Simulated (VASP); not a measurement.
# TePt (zincblende type) (F-43m) in VASP: relaxation of cell and atoms with PBE

Aim: the relaxation of cell and atoms of TePt (zincblende type) with PBE.

Program: VASP 6.6.1. These are calculated values, not measurements. Logs are shortened: lines on timing, memory, paths and dates and some standing lists are left out, and cuts for length are marked.

### 1 The cell of the first run

The structure is cubic, space group F-43m (No. 216). Conventional cell: a = 6.324 Å, b = 6.324 Å, c = 6.324 Å, α = 90.00°, β = 90.00°, γ = 90.00°. Pt (site symmetry -43m) has 4 Te at 2.74 Å within 3.6 Å. Within 3.6 Å of Te (site symmetry -43m) lie 4 Pt at 2.74 Å.

### 2 Relaxation of cell and atoms, PBE

Contents of INCAR:

```
SYSTEM = TePt
PREC = Accurate
ENCUT = 600
EDIFF = 1E-6
ISMEAR = -1
SIGMA = 0.05
LREAL = .FALSE.
LASPH = .TRUE.
NELM = 80
ALGO = Normal
ISIF = 3
LWAVE = .FALSE.
LCHARG = .FALSE.
GGA = PE
IBRION = 2
NSW = 100
EDIFFG = -0.005
```

Contents of KPOINTS:

```
Automatic mesh
0
G
  9 9 9
  0 0 0
```

Contents of POSCAR:

```
TePt
1.0
    0.0000000000      3.1620747574      3.1620747574
    3.1620747574      0.0000000000      3.1620747574
    3.1620747574      3.1620747574      0.0000000000
Pt Te
1 1
Direct
    0.0000000000      0.0000000000      0.0000000000
    0.2500000000      0.2500000000      0.2500000000
```

Potentials or basis: VASP PAW PBE potentials, release 64 (Pt, Te).

Command:

```console
$ cat potpaw_PBE.64/Pt/POTCAR potpaw_PBE.64/Te/POTCAR > POTCAR
$ mpirun -np 1 vasp_std > vasp.out
```

OUTCAR:

```text
SYSTEM = TePt
   PREC = Accurate
   ENCUT = 600
   EDIFF = 1E-6
   ISMEAR = -1
   LREAL = .FALSE.
   LASPH = .TRUE.
   NELM = 80
   ISIF = 3
   GGA = PE
   IBRION = 2
   NSW = 100
   EDIFFG = -0.005

 ion  position               nearest neighbor table
   1  0.000  0.000  0.000-   2 2.74   2 2.74   2 2.74   2 2.74
   2  0.250  0.250  0.250-   1 2.74   1 2.74   1 2.74   1 2.74

  LATTYP: Found a face centered cubic cell.
 ALAT       =     6.3241495148

  Lattice vectors:

 A1 = (   0.0000000000,   3.1620747574,   3.1620747574)
 A2 = (   3.1620747574,   0.0000000000,   3.1620747574)
 A3 = (   3.1620747574,   3.1620747574,   0.0000000000)

Analysis of symmetry for initial positions (statically):
=====================================================================
 Subroutine PRICEL returns:
 Original cell was already a primitive cell.

 Routine SETGRP: Setting up the symmetry group for a
 face centered cubic supercell.

 Subroutine GETGRP returns: Found 24 space group operations
 (whereof 24 operations were pure point group operations)
 out of a pool of 48 trial point group operations.

The static configuration has the point symmetry T_d .

Analysis of symmetry for dynamics (positions and initial velocities):
=====================================================================
 Subroutine PRICEL returns:
 Original cell was already a primitive cell.

 Routine SETGRP: Setting up the symmetry group for a
 face centered cubic supercell.

 Subroutine GETGRP returns: Found 24 space group operations
 (whereof 24 operations were pure point group operations)
 out of a pool of 48 trial point group operations.

The dynamic configuration has the point symmetry T_d .

 Subroutine INISYM returns: Found 24 space group operations
 (whereof 24 operations are pure point group operations),
 and found     1 'primitive' translations

----------------------------------------------------------------------------------------

                                     Primitive cell

  volume of cell :      63.2334

  direct lattice vectors                    reciprocal lattice vectors
     0.000000000  3.162074757  3.162074757    -0.158124029  0.158124029  0.158124029
     3.162074757  0.000000000  3.162074757     0.158124029 -0.158124029  0.158124029
     3.162074757  3.162074757  0.000000000     0.158124029  0.158124029 -0.158124029

  length of vectors
     4.471849007  4.471849007  4.471849007     0.273878852  0.273878852  0.273878852

  position of ions in fractional coordinates (direct lattice)
     0.000000000  0.000000000  0.000000000
     0.250000000  0.250000000  0.250000000

  ion indices of the primitive-cell ions
   primitive index   ion index
                 1           1
                 2           2

----------------------------------------------------------------------------------------

 KPOINTS: Automatic mesh

Automatic generation of k-mesh.
 Grid dimensions read from file:
 generate k-points for:    9    9    9

 Generating k-lattice:

  Cartesian coordinates                     Fractional coordinates (reciprocal lattice)
    -0.017569337  0.017569337  0.017569337     0.111111111  0.000000000  0.000000000
     0.017569337 -0.017569337  0.017569337     0.000000000  0.111111111  0.000000000
     0.017569337  0.017569337 -0.017569337     0.000000000  0.000000000  0.111111111

  Length of vectors
     0.030430984  0.030430984  0.030430984

  Shift w.r.t. Gamma in fractional coordinates (k-lattice)
     0.000000000  0.000000000  0.000000000

 Subroutine IBZKPT returns following result:
 ===========================================

 Found     35 irreducible k-points:

 Following reciprocal coordinates:
            Coordinates               Weight
  0.000000  0.000000  0.000000      1.000000
  0.111111  0.000000  0.000000      8.000000
  0.222222  0.000000  0.000000      8.000000
  0.333333  0.000000  0.000000      8.000000
  0.444444  0.000000  0.000000      8.000000
  0.111111  0.111111  0.000000      6.000000
[... 16 lines left out ...]
 -0.333333  0.333333  0.000000     12.000000
  0.444444  0.444444  0.000000      6.000000
 [... further k-points ...]
   k-points           NKPTS =     35   k-points in BZ     NKDIM =     35   number of bands    NBANDS=     12
   number of dos      NEDOS =    301   number of ions     NIONS =      2
   total plane-waves  NPLWV =  46656
   dimension x,y,z NGX =    36 NGY =   36 NGZ =   36
   dimension x,y,z NGXF=    72 NGYF=   72 NGZF=   72
   ions per type =               1   1
   NGX,Y,Z   is equivalent  to a cutoff of  13.38, 13.38, 13.38 a.u.
   NGXF,Y,Z  is equivalent  to a cutoff of  26.77, 26.77, 26.77 a.u.
 SYSTEM =  TePt
   PREC   = accura    normal or accurate (medium, high low for compatibility)
   ISTART =      0    job   : 0-new  1-cont  2-samecut
   ICHARG =      2    charge: 1-file 2-atom 10-const
   ISPIN  =      1    spin polarized calculation?
   LNONCOLLINEAR =      F non collinear calculations
   LSORBIT =      F    spin-orbit coupling
   LASPH  =      T    aspherical Exc in radial PAW
   ENCUT  =  600.0 eV  44.10 Ry    6.64 a.u.   8.93  8.93  8.93*2*pi/ulx,y,z
   NELM   =     80;   NELMIN=  2; NELMDL= -5     # of ELM steps
   EDIFF  = 0.1E-05   stopping-criterion for ELM
   LREAL  =      F    real-space projection
   EDIFFG = -.5E-02   stopping-criterion for IOM
   NSW    =    100    number of steps for IOM
   IBRION =      2    ionic relax: 0-MD 1-quasi-New 2-CG
   NFREE  =      1    steps in history (QN), initial steepest desc. (CG)
   ISIF   =      3    stress and relaxation
   ISYM   =      2    0-nonsym 1-usesym 2-fastsym
   POTIM  = 0.5000    time-step for ionic-motion
   TEBEG  =    0.0;   TEEND  =   0.0 temperature during run
   PSTRESS=    0.0 pullay stress
   NELECT =      16.0000    total number of electrons
   NUPDOWN=      -1.0000    fix difference up-down
   EMIN   =  10.00;   EMAX   =-10.00  energy-range for DOS
   EFERMI =   0.00;   METHOD = LEGACY
   ISMEAR =    -1;   SIGMA  =   0.05  broadening in eV -4-tet -1-fermi 0-gaus
   EFERMI_NEDOS =   21; number of points for ismear=-14 and -15
   IALGO  =     38    algorithm
   IMIX   =      4    mixing-type and parameters
     AMIX     =   0.40;   BMIX     =  1.00
     AMIX_MAG =   1.60;   BMIX_MAG =  1.00
  volume/ion in A,a.u.               =      31.62       213.36
  Fermi-wavevector in a.u.,A,eV,Ry     =   1.035458  1.956733 14.587817  1.072174
  Thomas-Fermi vector in A             =   2.169803
   LORBIT       =      0    0 simple, 1 ext, 2 COOP (PROOUT), +10 PAW based schemes
   GGA     = PE    functional components
   LHFCALC =     F    Hartree Fock is set to
   AEXX    =    0.0000 exact exchange contribution
   IVDW    =     0    specifies the selected vdW correction
   LEPSILON=     F    determine dielectric tensor
   LRPA    =     F    only Hartree local field effects (RPA)
 conjugate gradient relaxation of ions
 non-spin polarized calculation
  energy-cutoff  :      600.00
  volume of cell :       63.23
 maximum number of plane-waves:      2128
   NGX = 17   NGY = 17   NGZ = 17

--------------------------------------- Ionic step        1  -------------------------------------------

 number of electron      15.9999999 magnetization

 Free energy of the ion-electron system (eV)
  ---------------------------------------------------
  ext. energy  EPLUGINS =         0.00000000
  ---------------------------------------------------
  free energy    TOTEN  =        -9.20249821 eV

  energy without entropy =       -9.18795185  energy(sigma->0) =       -9.19522503

 E-fermi :   4.4746     XC(G=0):  -9.0995

 val. band max:        4.4450025496   @ k =  -0.3333   0.3333   0.0000
 cond. band min:       4.4809234412   @ k =   0.4444   0.3333   0.1111
 fundamental gap:      0.0359208916
 Fermi energy:         4.4746073982

 k-point     1 :       0.0000    0.0000    0.0000
  band No.  band energies     occupation
      1      -7.5327      2.00000
      2       0.3725      2.00000
      3       0.3725      2.00000
      4       0.3725      2.00000
      5       2.2021      2.00000
      6       2.2021      2.00000
      7       5.6284      0.00000
      8       6.4772      0.00000
      9       6.4772      0.00000
     10       6.4772      0.00000
     11      10.0133      0.00000
     12      10.0133      0.00000
[... 880 lines left out ...]
 POSITION                                       TOTAL-FORCE (eV/Angst)
 -----------------------------------------------------------------------------------
      0.00000      0.00000      0.00000         0.000000      0.000000      0.000000
      1.50684      1.50684      1.50684        -0.000000     -0.000000     -0.000000
 -----------------------------------------------------------------------------------
    total drift:                               -0.000000     -0.000000     -0.000000

  FREE ENERGIE OF THE ION-ELECTRON SYSTEM (eV)
  ---------------------------------------------------
  free  energy   TOTEN  =        -9.4604901617 eV

  energy  without entropy=       -9.4487463028  energy(sigma->0) =       -9.45461823

--------------------------------------- Ionic step        6  -------------------------------------------

 number of electron      15.9999999 magnetization

 Free energy of the ion-electron system (eV)
  ---------------------------------------------------
  ext. energy  EPLUGINS =         0.00000000
  ---------------------------------------------------
  free energy    TOTEN  =        -9.46049463 eV

  energy without entropy =       -9.44877099  energy(sigma->0) =       -9.45463281

 E-fermi :   6.1745     XC(G=0):  -9.7872

 val. band max:        6.1416551797   @ k =   0.4444   0.3333   0.1111
 cond. band min:       6.2176588488   @ k =  -0.4444   0.2222   0.0000
 fundamental gap:      0.0760036690
 Fermi energy:         6.1745417661

 k-point     1 :       0.0000    0.0000    0.0000
  band No.  band energies     occupation
      1      -6.6684      2.00000
      2       1.2571      2.00000
      3       1.2571      2.00000
      4       1.2571      2.00000
      5       3.3231      2.00000
      6       3.3231      2.00000
      7       7.8895      0.00000
      8       8.7014      0.00000
      9       8.7014      0.00000
     10       8.7014      0.00000
     11      11.7690      0.00000
     12      11.7690      0.00000
[... 367 lines left out ...]
 POSITION                                       TOTAL-FORCE (eV/Angst)
 -----------------------------------------------------------------------------------
      0.00000      0.00000      0.00000         0.000000      0.000000      0.000000
      1.50658      1.50658      1.50658        -0.000000     -0.000000     -0.000000
 -----------------------------------------------------------------------------------
    total drift:                                0.000000      0.000000     -0.000000

  FREE ENERGIE OF THE ION-ELECTRON SYSTEM (eV)
  ---------------------------------------------------
  free  energy   TOTEN  =        -9.4604946259 eV

  energy  without entropy=       -9.4487709851  energy(sigma->0) =       -9.45463281

 reached required accuracy - stopping structural energy minimisation
```

It took 3.3 min on 1 thread of AMD EPYC 7R13, shared host; peak memory 0.2 GiB.

What came out:

```yaml
Free_energy: -9.4605 eV
Relaxed_volume: 27.36 Å³/atom
Relaxed_cell: a = 4.261 Å, b = 4.261 Å, c = 4.261 Å, α = 60.00°, β = 60.00°, γ = 60.00°
Space_group_after_relaxing_to_0.05_Å: F-43m (No. 216)
Energy_gained_by_relaxing: 129.0 meV/atom
Ionic_steps: 6
Pressure_after_relaxing: 0.0 GPa
Band_gap_on_the_k_mesh: zero (band 8 reaches 8.70 eV, above the bottom of band 9 at 4.99 eV)
```

Step by step:
```csv
step,energy change (eV),largest force (eV/Å),pressure (GPa),volume (Å³)
1,0.0000,0.0000,-8.34,63.23
2,-0.0837,0.0000,11.59,49.33
3,-0.2579,0.0000,-0.20,54.84
4,-0.2580,0.0000,0.05,54.68
5,-0.2580,0.0000,-0.04,54.74
6,-0.2580,0.0000,-0.01,54.71
```

Final structure:
```cif
data_structure
_symmetry_space_group_name_H-M 'P 1'
_symmetry_Int_Tables_number 1
_cell_length_a 4.2613
_cell_length_b 4.2613
_cell_length_c 4.2613
_cell_angle_alpha 60.000
_cell_angle_beta 60.000
_cell_angle_gamma 60.000
_cell_volume 54.71
loop_
_atom_site_label
_atom_site_type_symbol
_atom_site_fract_x
_atom_site_fract_y
_atom_site_fract_z
_atom_site_occupancy
Pt1 Pt 0.00000 0.00000 0.00000 1
Te1 Te 0.25000 0.25000 0.25000 1
```

Caveat: spin-orbit coupling is left out, which moves the levels of the heavy elements.
